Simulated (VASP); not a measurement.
SiH4CO2, 24 atoms in the cell. The cell holds a disordered packing, 24 atoms: a = 8.510 Å, b = 8.510 Å, c = 8.510 Å, α = 90.00°, β = 90.00°, γ = 90.00°. 

- Program: VASP 6.6.1
- Task: single point
- Functional: PBE
- Dispersion: D3(BJ)
- Potentials or basis: VASP PAW PBE potentials, release 64 (Si, H, C, O)
- Cutoff: 520 eV
- k mesh: 1 × 1 × 1
- Occupations: fermi-dirac, width 0.05 eV
- Spin: no spin polarisation
- Dipole correction: no
- Further INCAR settings: ALGO = Normal; EDIFF = 1e-06; NBANDS = 54

Potentials or basis: VASP PAW PBE potentials, release 64 (Si, H, C, O).

The run is started by

```bash
$ cat potpaw_PBE.64/Si/POTCAR potpaw_PBE.64/H/POTCAR potpaw_PBE.64/C/POTCAR potpaw_PBE.64/O/POTCAR > POTCAR
$ mpirun -np 1 vasp_gam > vasp.out
```

Hardware: 1 thread of Intel Xeon 8481C (shared host).

How long does it take, and how much memory?

Run time: 36 s on 1 thread of Intel Xeon 8481C (shared host), peak memory 0.56 GiB. Counts: scf iterations 18, k points 1.
